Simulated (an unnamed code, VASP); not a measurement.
**One calculation of Os, two programs**

```
Os
1.0
     0.00000    1.92793    1.92793
     1.92793    0.00000    1.92793
     1.92793    1.92793    0.00000
Os
1
Direct
  0.00000 0.00000 0.00000
```

Alike in both runs: functional PBE; k mesh 18 × 18 × 18; occupations gaussian, width 0.1 eV; no spin polarisation.

The unnamed code relaxed the structure, and its values are those at the end. VASP's run is a single point on that final structure, the one shown.

```csv
,VASP,unnamed code
version,VASP 6.6.1,unnamed code
potentials or method,"VASP PAW PBE potentials, release 64 (Os)","scalar-relativistic, plane waves, PAW"
plane-wave cutoff (eV),520,420
valence electrons in the cell,8,16
```

VASP gave:

```
gap on the k mesh at the Fermi level (eV) : none
pressure (GPa)                            : -0.1
```

Question: What did the unnamed code give for the same quantities?

Answer: gap on the k mesh at the Fermi level (eV): none; pressure (GPa): 0.0.

A gap of «none» marks a metal or a gap that the smearing closes. VASP's potentials hold 8 valence electrons a cell and the unnamed code's 16, so a difference there can come from the potentials and not from the codes.

Spin-orbit coupling is off throughout.

How long it took:

- unnamed code: 8.5 s of wall time on 1 thread of an Arm Neoverse N1, started by `dft run input.yaml --threads 1 --pin off --max-ram 1331MiB --backend cpu --events-out ev --progress --plain --runs-dir out`.

Each time is that of a single run on a host shared with other jobs, which can slow it. The unnamed code's time covers its whole relaxation, of 2 steps. The unnamed code was a development build.
